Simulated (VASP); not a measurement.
HgP, 2 atoms in the cell. The cell holds a sheet with vacuum, 2 atoms: a = 4.765 Å, b = 4.765 Å, c = 14.000 Å, α = 90.00°, β = 90.00°, γ = 90.00°. The cell was generated, and may not be a known phase.

| Item | Value |
| --- | --- |
| Program | VASP 6.6.1 |
| Task | single point |
| Functional | PBE |
| Potentials or basis | VASP PAW PBE potentials, release 64 (Hg, P) |
| Cutoff | 400 eV |
| k mesh | 4 × 4 × 1 |
| Occupations | gaussian, width 0.1 eV |
| Spin | no spin polarisation |
| Dipole correction | yes |
| Further INCAR settings | ALGO = Normal; EDIFF = 1e-06; NBANDS = 16; NELMDL = -8 |

Potentials or basis: VASP PAW PBE potentials, release 64 (Hg, P).

The run is started by

```console
$ cat potpaw_PBE.64/Hg/POTCAR potpaw_PBE.64/P/POTCAR > POTCAR
$ mpirun -np 1 vasp_std > vasp.out
```

Hardware: 1 thread of Intel Xeon 8481C, with other jobs on the host.

Question: How long does it take, and how much memory?

Answer: Wall time 41 s on 1 thread of Intel Xeon 8481C, on a shared host, peak memory 0.29 GiB. Counts: scf iterations 20, k points 6.
